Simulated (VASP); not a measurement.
**Mg2PbN2: single point with PBE**

Crystal: Mg2PbN2.

```
Pb Mg N
1.0
     3.62686    0.00000    0.00000
    -1.81343    3.14096    0.00000
     0.00000    0.00000    6.50023
Pb Mg N
1 2 2
Direct
  0.00000 0.00000 0.50000
  0.33333 0.66667 0.86122
  0.66667 0.33333 0.13878
  0.33333 0.66667 0.20255
  0.66667 0.33333 0.79746
```

```yaml
Program: VASP 6.6.1
Task: single point
Functional: PBE
Potentials_or_basis: VASP PAW PBE potentials, release 64 (Pb_d, Mg, N)
Cutoff: 600 eV
k_mesh: 7 × 7 × 4
Occupations: fermi-dirac, width 0.05 eV
Spin: no spin polarisation
Dipole_correction: no
Further_INCAR_settings: ALGO = Normal; EDIFF = 1e-06; NBANDS = 22
```

```json
{
  "Pressure": "0.5 GPa",
  "Largest force": "0.027 eV/Å",
  "Band gap on the k mesh": "0.17 eV (least direct gap 0.23 eV)"
}
```

Forces in eV/Å, atoms in the order of the input:
```
Pb   0.000  0.000  0.000
Mg   0.000  0.000 -0.001
Mg   0.000  0.000  0.001
N    0.000  0.000  0.027
N    0.000  0.000 -0.027
```

Stress tensor (GPa, compression positive):
```
0.11 0.00 0.00
0.00 0.11 0.00
0.00 0.00 1.23
```

Levels at points of the mesh, in eV from the valence-band top:
```csv
k point,band 10,band 11,band 12,band 13,band 14,band 15,band 16,band 17,band 18,band 19
"(0.00, 0.00, 0.00)",-2.52,-1.58,-1.58,-1.38,-1.38,1.85,4.11,5.16,5.16,8.66
"(0.00, 0.00, 0.50)",-1.67,-1.67,-1.27,-1.27,0.00,0.23,5.10,5.10,5.62,5.94
```

Wall time 59 s on 1 thread of Intel Xeon 8481C, with other jobs on the host, peak memory 0.25 GiB.

Caveat: spin-orbit coupling is left out, which moves the levels of the heavy elements. A k mesh can miss the band edges.
